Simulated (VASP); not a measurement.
# ZnC2 (I4/mmm) in VASP: notebook

Runs on ZnC2. Level: LDA. Tasks: single point.

Everything below comes from runs of VASP 6.6.1. Logs are shortened: lines on timing, memory, paths and dates and some standing lists are left out, and cuts for length are marked.

## (1) The cell of the first run

The structure is tetragonal, space group I4/mmm (No. 139). Conventional cell: a = 3.415 Å, b = 3.415 Å, c = 5.017 Å, α = 90.00°, β = 90.00°, γ = 90.00°. Within 2.5 Å of Zn (site symmetry 4/mmm) lie 10 C at 1.89 to 2.49 Å. Within 1.7 Å of C (site symmetry 4mm) lie 1 C at 1.24 Å.

## (2) Single point, LDA

INCAR

```
ALGO = Normal
EDIFF = 1E-6
ENCUT = 520
ISIF = 2
ISMEAR = 0
LASPH = True
LCHARG = True
LELF = True
LREAL = False
LVHAR = True
LWAVE = False
NBANDS = 17
NELM = 60
PREC = Accurate
SIGMA = 0.01
```

KPOINTS

```
k-points
0
Gamma
  8 8 8
```

POSCAR

```
ZnC2
1.0
   -1.7076045898      1.7076045898      2.5086581075
    1.7076045898     -1.7076045898      2.5086581075
    1.7076045898      1.7076045898     -2.5086581075
Zn C
1 2
Direct
    0.0000000000      0.0000000000      0.0000000000
    0.6232288196      0.6232288196      0.0000000000
    0.3767711804      0.3767711804      0.0000000000
```

Potentials or basis: VASP PAW LDA potentials, release 64 (Zn, C).

The run is started by

```bash
> cat potpaw_LDA.64/Zn/POTCAR potpaw_LDA.64/C/POTCAR > POTCAR
> mpirun -np 1 vasp_std > vasp.out
```

OUTCAR:

```text
EDIFF = 1E-6
   ENCUT = 520
   ISIF = 2
   ISMEAR = 0
   LASPH = True
   LREAL = False
   NELM = 60
   PREC = Accurate

 ion  position               nearest neighbor table
   1  0.000  0.000  0.000-   2 1.89   3 1.89   2 2.49   3 2.49   2 2.49   3 2.49   2 2.49   3 2.49
                             3 2.49   2 2.49
   2  0.623  0.623  0.000-   3 1.24   1 1.89   1 2.49   1 2.49   1 2.49   1 2.49
   3  0.377  0.377  0.000-   2 1.24   1 1.89   1 2.49   1 2.49   1 2.49   1 2.49

  LATTYP: Found a body centered tetragonal cell.
 ALAT       =     3.4152091796
 C/A-ratio  =     1.4691094897

  Lattice vectors:

 A1 = (  -1.7076045898,   1.7076045898,   2.5086581075)
 A2 = (   1.7076045898,  -1.7076045898,   2.5086581075)
 A3 = (   1.7076045898,   1.7076045898,  -2.5086581075)

Analysis of symmetry for initial positions (statically):
=====================================================================
 Subroutine PRICEL returns:
 Original cell was already a primitive cell.

 Routine SETGRP: Setting up the symmetry group for a
 body centered tetragonal supercell.

 Subroutine GETGRP returns: Found 16 space group operations
 (whereof 16 operations were pure point group operations)
 out of a pool of 16 trial point group operations.

The static configuration has the point symmetry D_4h.

Analysis of symmetry for dynamics (positions and initial velocities):
=====================================================================
 Subroutine PRICEL returns:
 Original cell was already a primitive cell.

 Routine SETGRP: Setting up the symmetry group for a
 body centered tetragonal supercell.

 Subroutine GETGRP returns: Found 16 space group operations
 (whereof 16 operations were pure point group operations)
 out of a pool of 16 trial point group operations.

The dynamic configuration has the point symmetry D_4h.

 Subroutine INISYM returns: Found 16 space group operations
 (whereof 16 operations are pure point group operations),
 and found     1 'primitive' translations

----------------------------------------------------------------------------------------

                                     Primitive cell

  volume of cell :      29.2601

  direct lattice vectors                    reciprocal lattice vectors
    -1.707604590  1.707604590  2.508658108     0.000000000  0.292807833  0.199309742
     1.707604590 -1.707604590  2.508658108     0.292807833  0.000000000  0.199309742
     1.707604590  1.707604590 -2.508658108     0.292807833  0.292807833  0.000000000

  length of vectors
     3.482124692  3.482124692  3.482124692     0.354204461  0.354204461  0.414092809

  position of ions in fractional coordinates (direct lattice)
     0.000000000  0.000000000  0.000000000
     0.623228820  0.623228820  0.000000000
     0.376771180  0.376771180  0.000000000

  ion indices of the primitive-cell ions
   primitive index   ion index
                 1           1
                 2           2
                 3           3

----------------------------------------------------------------------------------------

 KPOINTS: k-points

Automatic generation of k-mesh.
 Grid dimensions read from file:
 generate k-points for:    8    8    8

 Generating k-lattice:

  Cartesian coordinates                     Fractional coordinates (reciprocal lattice)
     0.000000000  0.036600979  0.024913718     0.125000000  0.000000000 -0.000000000
     0.036600979  0.000000000  0.024913718     0.000000000  0.125000000 -0.000000000
     0.036600979  0.036600979  0.000000000     0.000000000  0.000000000  0.125000000

  Length of vectors
     0.044275558  0.044275558  0.051761601

  Shift w.r.t. Gamma in fractional coordinates (k-lattice)
     0.000000000  0.000000000  0.000000000

 Subroutine IBZKPT returns following result:
 ===========================================

 Found     59 irreducible k-points:

 Following reciprocal coordinates:
            Coordinates               Weight
  0.000000  0.000000  0.000000      1.000000
  0.125000  0.000000  0.000000      8.000000
  0.250000  0.000000  0.000000      8.000000
  0.375000  0.000000  0.000000      8.000000
  0.500000  0.000000  0.000000      4.000000
  0.125000  0.125000  0.000000      8.000000
[... 16 lines left out ...]
  0.250000  0.125000  0.125000     16.000000
  0.375000  0.125000  0.125000      8.000000
 [... further k-points ...]
   k-points           NKPTS =     59   k-points in BZ     NKDIM =     59   number of bands    NBANDS=     17
   number of dos      NEDOS =    301   number of ions     NIONS =      3
   total plane-waves  NPLWV =  21952
   dimension x,y,z NGX =    28 NGY =   28 NGZ =   28
   dimension x,y,z NGXF=    56 NGYF=   56 NGZF=   56
   ions per type =               1   2
   NGX,Y,Z   is equivalent  to a cutoff of  13.37, 13.37, 13.37 a.u.
   NGXF,Y,Z  is equivalent  to a cutoff of  26.74, 26.74, 26.74 a.u.
 SYSTEM =  unknown system
   PREC   = accura    normal or accurate (medium, high low for compatibility)
   ISTART =      0    job   : 0-new  1-cont  2-samecut
   ICHARG =      2    charge: 1-file 2-atom 10-const
   ISPIN  =      1    spin polarized calculation?
   LNONCOLLINEAR =      F non collinear calculations
   LSORBIT =      F    spin-orbit coupling
   LASPH  =      T    aspherical Exc in radial PAW
   ENCUT  =  520.0 eV  38.22 Ry    6.18 a.u.   6.47  6.47  6.47*2*pi/ulx,y,z
   NELM   =     60;   NELMIN=  2; NELMDL= -5     # of ELM steps
   EDIFF  = 0.1E-05   stopping-criterion for ELM
   LREAL  =      F    real-space projection
   EDIFFG = 0.1E-04   stopping-criterion for IOM
   NSW    =      0    number of steps for IOM
   IBRION =     -1    ionic relax: 0-MD 1-quasi-New 2-CG
   NFREE  =      0    steps in history (QN), initial steepest desc. (CG)
   ISIF   =      2    stress and relaxation
   ISYM   =      2    0-nonsym 1-usesym 2-fastsym
   POTIM  = 0.5000    time-step for ionic-motion
   TEBEG  =    0.0;   TEEND  =   0.0 temperature during run
   PSTRESS=    0.0 pullay stress
   NELECT =      20.0000    total number of electrons
   NUPDOWN=      -1.0000    fix difference up-down
   EMIN   =  10.00;   EMAX   =-10.00  energy-range for DOS
   EFERMI =   0.00;   METHOD = LEGACY
   ISMEAR =     0;   SIGMA  =   0.01  broadening in eV -4-tet -1-fermi 0-gaus
   EFERMI_NEDOS =   21; number of points for ismear=-14 and -15
   IALGO  =     38    algorithm
   IMIX   =      4    mixing-type and parameters
     AMIX     =   0.40;   BMIX     =  1.00
     AMIX_MAG =   1.60;   BMIX_MAG =  1.00
  volume/ion in A,a.u.               =       9.75        65.82
  Fermi-wavevector in a.u.,A,eV,Ry     =   1.442091  2.725158 28.295053  2.079628
  Thomas-Fermi vector in A             =   2.560650
   LORBIT       =      0    0 simple, 1 ext, 2 COOP (PROOUT), +10 PAW based schemes
   GGA     = CA    functional components
   LHFCALC =     F    Hartree Fock is set to
   AEXX    =    0.0000 exact exchange contribution
   IVDW    =     0    specifies the selected vdW correction
   LEPSILON=     F    determine dielectric tensor
   LRPA    =     F    only Hartree local field effects (RPA)
 non-spin polarized calculation
 Gauss-broadening in eV      SIGMA  =   0.01
  energy-cutoff  :      520.00
  volume of cell :       29.26
 maximum number of plane-waves:       803
 NGX is ok and might be reduce to    28
   NGX = 13   NGY = 13   NGZ = 13

 number of electron      19.9999995 magnetization

 Free energy of the ion-electron system (eV)
  ---------------------------------------------------
  ext. energy  EPLUGINS =         0.00000000
  ---------------------------------------------------
  free energy    TOTEN  =       -18.55468557 eV

  energy without entropy =      -18.55468557  energy(sigma->0) =      -18.55468557

 E-fermi :   4.0761     XC(G=0): -12.0534

 val. band max:        4.0262340362   @ k =  -0.2500   0.2500   0.2500
 cond. band min:       5.3271497380   @ k =   0.5000   0.5000   0.0000
 fundamental gap:      1.3009157018
 Fermi energy:         4.0761197404

 k-point     1 :       0.0000    0.0000    0.0000
  band No.  band energies     occupation
      1     -12.0217      2.00000
      2      -4.2546      2.00000
      3      -2.9178      2.00000
      4      -2.9178      2.00000
      5      -2.7282      2.00000
      6      -2.6503      2.00000
[... 9 lines left out ...]
     16      14.9752      0.00000
     17      15.9243      0.00000

 k-point     2 :       0.1250    0.0000    0.0000
  band No.  band energies     occupation
      1     -11.8563      2.00000
      2      -4.3464      2.00000
      3      -2.9646      2.00000
      4      -2.9094      2.00000
      5      -2.7264      2.00000
      6      -2.6981      2.00000
[... 9 lines left out ...]
     16      15.5808      0.00000
     17      16.1892      0.00000

 k-point     3 :       0.2500    0.0000    0.0000
  band No.  band energies     occupation
      1     -11.4065      2.00000
      2      -4.7027      2.00000
      3      -3.1310      2.00000
      4      -3.0147      2.00000
      5      -2.7030      2.00000
      6      -2.6754      2.00000
[... 9 lines left out ...]
     16      16.1318      0.00000
     17      18.2999      0.00000

 k-point     4 :       0.3750    0.0000    0.0000
  band No.  band energies     occupation
      1     -10.8486      2.00000
      2      -5.3195      2.00000
      3      -3.3813      2.00000
      4      -3.1804      2.00000
      5      -2.6200      2.00000
      6      -2.5762      2.00000
[... 9 lines left out ...]
     16      17.0368      0.00000
     17      20.1990      0.00000
[... 343 lines left out ...]
      1     -11.0816      2.00000
      2      -4.7009      2.00000
      3      -3.2808      2.00000
      4      -3.1206      2.00000
      5      -2.6276      2.00000
      6      -2.6166      2.00000
[... 9 lines left out ...]
     16      18.5090      0.00000
     17      18.7848      0.00000

 k-point    23 :       0.2500    0.1250    0.1250
  band No.  band energies     occupation
      1     -10.6465      2.00000
      2      -5.0825      2.00000
      3      -3.3722      2.00000
      4      -3.2176      2.00000
      5      -2.5729      2.00000
      6      -2.5057      2.00000
[... 9 lines left out ...]
     16      19.0930      0.00000
     17      20.6315      0.00000

 k-point    24 :       0.3750    0.1250    0.1250
  band No.  band energies     occupation
      1     -10.4402      2.00000
      2      -5.2605      2.00000
      3      -3.3832      2.00000
      4      -3.2704      2.00000
      5      -2.5365      2.00000
      6      -2.5040      2.00000
[... 9 lines left out ...]
     16      19.2174      0.00000
     17      21.6807      0.00000

 [... further k-points ...]

------------------------ aborting loop because EDIFF is reached ----------------------------------------

  FORCE on cell =-STRESS in cart. coord.  units (eV):
  Direction    XX          YY          ZZ          XY          YZ          ZX
  --------------------------------------------------------------------------------------
  -------------------------------------------------------------------------------------
  Total        3.7419127      3.7419127      4.0655659      0.0000000      0.0000000      0.0000000
  in kB      204.8934773    204.8934773    222.6155497      0.0000000      0.0000000      0.0000000
  external PRESSURE =     210.8008347 kB  Pullay stress =       0.0000000 kB

 VOLUME and BASIS-vectors are now :
 -----------------------------------------------------------------------------
  energy-cutoff  :      520.00
  volume of cell :       29.26
      direct lattice vectors                 reciprocal lattice vectors
    -1.707604590  1.707604590  2.508658108     0.000000000  0.292807833  0.199309742
     1.707604590 -1.707604590  2.508658108     0.292807833  0.000000000  0.199309742
     1.707604590  1.707604590 -2.508658108     0.292807833  0.292807833  0.000000000

 POSITION                                       TOTAL-FORCE (eV/Angst)
 -----------------------------------------------------------------------------------
      0.00000      0.00000      0.00000        -0.000000     -0.000000      0.000000
      0.00000      0.00000      3.12694        -0.000000     -0.000000      0.041511
      0.00000      0.00000      1.89038         0.000000      0.000000     -0.041511
 -----------------------------------------------------------------------------------
    total drift:                                0.000000     -0.000000     -0.000000

  FREE ENERGIE OF THE ION-ELECTRON SYSTEM (eV)
  ---------------------------------------------------
  free  energy   TOTEN  =       -18.5546855720 eV

  energy  without entropy=      -18.5546855720  energy(sigma->0) =      -18.55468557
```

Run time: 59 s. Hardware: 1 thread of Intel Xeon 8259CL, shared host; peak memory 0.16 GiB.

What came out:

| Quantity | Value |
| --- | --- |
| Free energy | -18.5547 eV |
| Pressure | 21.1 GPa |
| Largest force | 0.042 eV/Å |
| Band gap on the k mesh | 1.30 eV (least direct gap 3.38 eV) |

Forces in eV/Å, atoms in the order of the input:
```
Zn   0.000  0.000  0.000
C    0.000  0.000  0.042
C    0.000  0.000 -0.042
```

Caveat: the cell stands under pressure. A k mesh can miss the band edges.

## (3) Single point, LDA

This run uses another cell than the first one, of 10.47 Å³/atom.

INCAR

```
  PREC = Accurate
  ENCUT = 520
  EDIFF = 1E-6
  ISMEAR = 0
  SIGMA = 0.01
  LREAL = False
  LASPH = True
  NELM = 100
  ALGO = Normal
  ISIF = 2
  LWAVE = False
  LCHARG = True
  GGA = CA
  LELF = True
  LVHAR = True
  NBANDS = 17
```

KPOINTS

```
Automatic mesh
0
Gamma
  8 8 8
```

POSCAR

```
ZnC2
1.0
   -1.7703551048      1.7703551048      2.5056879875
    1.7703551048     -1.7703551048      2.5056879875
    1.7703551048      1.7703551048     -2.5056879875
Zn C
1 2
Direct
    0.0000000000      0.0000000000      0.0000000000
    0.6234259293      0.6234259293      0.0000000000
    0.3765740707      0.3765740707      0.0000000000
```

Potentials or basis: VASP PAW LDA potentials, release 64 (Zn, C).

The run is started by

```bash
> cat potpaw_LDA.64/Zn/POTCAR potpaw_LDA.64/C/POTCAR > POTCAR
> mpirun -np 1 vasp_std > vasp.out
```

It took 54 s on 1 thread of Intel Xeon 8259CL, shared host; peak memory 0.16 GiB.

Results (log left out):

| Quantity | Value |
| --- | --- |
| Free energy | -18.7717 eV |
| Pressure | 12.9 GPa |
| Largest force | 0.032 eV/Å |
| Band gap on the k mesh | 1.84 eV (least direct gap 3.77 eV) |

Forces on the atoms (eV/Å):
```
Zn   0.000  0.000  0.000
C    0.000  0.000  0.032
C    0.000  0.000 -0.032
```

Stress tensor (GPa, compression positive):
```
12.27  0.00  0.00
 0.00 12.27  0.00
 0.00  0.00 14.11
```

Levels at points of the mesh, in eV from the valence-band top:
```
           k point  band 6  band 7  band 8  band 9  band 10  band 11  band 12  band 13  band 14  band 15
(0.00, 0.00, 0.00)   -6.38   -4.64   -3.35   -1.57    -1.57     3.80     3.80     8.37    10.39    10.39
(0.50, 0.00, 0.00)   -6.27   -5.61   -3.95   -1.64    -0.90     3.20     3.64     6.94     7.73    10.80
(0.50, 0.50, 0.00)   -6.22   -6.13   -5.56   -3.61    -2.59     1.84     7.30     7.76     8.83    10.18
(0.50, 0.50, 0.50)   -6.25   -6.25   -4.09   -4.09    -2.23     4.28     6.69     7.47     7.47    12.18
```

Caveat: the cell stands under pressure.

## (4) Single point, LDA

This run uses another cell than the first one, of 11.66 Å³/atom.

INCAR

```
  PREC = Accurate
  ENCUT = 520
  EDIFF = 1E-6
  ISMEAR = 0
  SIGMA = 0.01
  LREAL = F
  LASPH = T
  NELM = 80
  ALGO = Normal
  ISIF = 2
  LWAVE = F
  LCHARG = F
  GGA = CA
  NBANDS = 17
```

KPOINTS

```
regular mesh
0
Gamma
  8 8 8
```

POSCAR

```
ZnC2
1.0
   -1.8697952173      1.8697952173      2.5005612572
    1.8697952173     -1.8697952173      2.5005612572
    1.8697952173      1.8697952173     -2.5005612572
Zn C
1 2
Direct
    0.0000000000      0.0000000000      0.0000000000
    0.6236864247      0.6236864247      0.0000000000
    0.3763135753      0.3763135753      0.0000000000
```

The run is started by

```bash
> cat potpaw_LDA.64/Zn/POTCAR potpaw_LDA.64/C/POTCAR > POTCAR
> mpirun -np 1 vasp_std > vasp.out
```

It took 56 s on 1 thread of Intel Xeon 8259CL, shared host; peak memory 0.16 GiB.

Results (log left out):

```yaml
Free_energy: -18.9436 eV
Pressure: 4.7 GPa
Largest_force: 0.021 eV/Å
Band_gap_on_the_k_mesh: 2.68 eV (least direct gap 3.83 eV)
```

Forces in eV/Å, atoms in the order of the input:
```
Zn   0.000  0.000  0.000
C    0.000  0.000  0.021
C    0.000  0.000 -0.021
```

Stress tensor (GPa, compression positive):
```
4.06 0.00 0.00
0.00 4.06 0.00
0.00 0.00 5.89
```

Levels at points of the mesh, in eV from the valence-band top:
```tsv
k point	band 7	band 8	band 9	band 10	band 11	band 12	band 13	band 14
(0.00, 0.00, 0.00)	-4.28	-3.35	-1.05	-1.05	4.37	4.37	8.28	9.77
(0.50, 0.00, 0.00)	-5.08	-3.27	-1.29	-0.67	3.27	3.90	6.94	8.34
(0.50, 0.50, 0.00)	-5.17	-5.06	-3.24	-1.69	2.68	7.58	8.02	8.28
(0.50, 0.50, 0.50)	-5.87	-3.40	-3.40	-2.19	4.79	6.89	7.67	7.67
```

Caveat: the cell stands under pressure.

## (5) Overview

```tsv
cell	gap on the mesh (eV)	pressure (GPa)	largest force (eV/Å)
a = 3.482 Å, angles 121.3, 121.3, 87.8°, 3 atoms, atomic positions A	1.30	21.1	0.04
a = 3.542 Å, angles 120.0, 120.0, 90.0°, 3 atoms, atomic positions B	1.84	12.9	0.03
a = 3.639 Å, angles 118.2, 118.2, 93.2°, 3 atoms, atomic positions C	2.68	4.7	0.02
```

Alike in all rows: task single point; level LDA; potentials or basis VASP PAW LDA potentials, release 64 (Zn, C); no spin polarisation; k mesh 8 × 8 × 8; cutoff (eV) 520; smearing gaussian 0.01 eV.

Caveats: the cell stands under pressure.

Absolute energies hang on the potentials; compare differences alone.
